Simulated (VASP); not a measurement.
Here is a VASP 6.6.1 calculation.

Contents of INCAR:

```
ALGO     = Normal         # electronic algorithm
DIPOL    = 0.5 0.5 0.317
EDIFF    = 1E-6           # SCF threshold, eV
ENCUT    = 520            # plane-wave cutoff, eV
GGA      = PE             # functional
IDIPOL   = 3            
ISIF     = 2              # what is computed and relaxed
ISMEAR   = 0              # smearing method
LASPH    = True           # aspherical terms in the spheres
LCHARG   = False          # write CHGCAR
LDIPOL   = True         
LREAL    = False          # projectors in reciprocal space
LWAVE    = False          # write WAVECAR
NBANDS   = 60             # bands
NELM     = 80             # most SCF steps
PREC     = Accurate       # precision mode
SIGMA    = 0.1            # smearing width, eV
```

The input KPOINTS:

```
k-points
0
Gamma
  4 5 1
```

The input POSCAR:

```
Zr8C
1.0
    6.4655797184      0.0000000000      0.0000000000
    0.0000000000      5.1691196971      0.0000000000
    0.0000000000      0.0000000000     18.9770873264
Zr C
8 1
Direct
    0.0000000000      0.7500000000      0.2107805024
    0.5000000000      0.7500000000      0.2107805024
    0.2500000000      0.2500000000      0.2599569661
    0.7500000000      0.2500000000      0.2599569661
    0.2500000000      0.7500000000      0.3477072663
    0.7500000000      0.7500000000      0.3477072663
    0.0000000000      0.2500000000      0.3940060557
    0.5000000000      0.2500000000      0.3940060557
    0.0625000000      0.6250000000      0.4250834384
```

Potentials or basis: VASP PAW PBE potentials, release 64 (Zr_sv, C).

Run with:

```console
$ cat potpaw_PBE.64/Zr_sv/POTCAR potpaw_PBE.64/C/POTCAR > POTCAR
$ mpirun -np 1 vasp_std > vasp.out
```

**Question.** Predict the band gap on the k mesh.

**Answer.** Zero (bands 50 and 51 overlap by 0.34 eV).

**Question.** Estimate the largest force.

**Answer.** 1.924 eV/Å.

Forces in eV/Å, atoms in the order of the input:
```
Zr  -0.092 -0.048  0.032
Zr  -0.005  0.005 -0.289
Zr   0.162  0.021 -0.564
Zr  -0.251 -0.028 -0.342
Zr   1.180  0.148 -0.499
Zr   0.931 -0.329  0.627
Zr  -0.131 -0.551  0.982
Zr   0.074  0.321  0.022
C   -1.868  0.461  0.031
```

Cost: the PBE single point behind this (9 atoms in its input) took 24 min of wall time on one MPI rank of Intel Xeon 8259CL. The host was shared with other jobs.
